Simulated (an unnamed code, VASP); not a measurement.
# Two plane-wave programs on TiCo

```
Ti Co
1.0
     2.75031    0.00000    0.00000
     0.00000    2.75031    0.00000
     0.00000    0.00000    3.60487
Ti Co
1 1
Direct
  0.50000 0.50000 0.50000
  0.00000 0.00000 0.00000
```

Alike in both runs: task relaxation of cell and atoms; functional PBE; k mesh 6 × 6 × 6; occupations gaussian, width 0.1 eV; no spin polarisation.

|  | VASP | unnamed code |
| --- | --- | --- |
| version | VASP 6.6.1 | unnamed code |
| potentials or method | VASP PAW PBE potentials, release 64 (Ti_sv, Co) | scalar-relativistic, plane waves, PAW |
| plane-wave cutoff (eV) | 550 | 420 |
| valence electrons in the cell | 21 | 29 |

The unnamed code gave:

```
gap on the k mesh at the Fermi level, each at its own relaxed structure (eV)  : none
relaxed volume (Å³/atom)                                                      : 13.13
relaxed length of the cell vector where the two differ most in proportion (Å) : 2.978
```

Estimate VASP's values.

gap on the k mesh at the Fermi level, each at its own relaxed structure (eV): none; relaxed volume (Å³/atom): 13.10; relaxed length of the cell vector where the two differ most in proportion (Å): 2.965.

A gap of «none» marks a metal or a gap that the smearing closes. VASP's potentials hold 21 valence electrons a cell and the unnamed code's 29, so a difference there can come from the potentials and not from the codes.

The k mesh is coarse, so the values compare programs but aren't converged.

How long it took:

- unnamed code: 31 s of wall time on 1 thread of an Arm Neoverse N1, started by `dft run input.yaml --threads 1 --pin off --max-ram 2560MiB --backend cpu --events-out ev --progress --plain --runs-dir out`.

Each time is that of a single run on a shared host, so it is rough. The unnamed code's time covers its whole relaxation, of 11 steps. The unnamed code was a development build. These times show the scale of the cost.
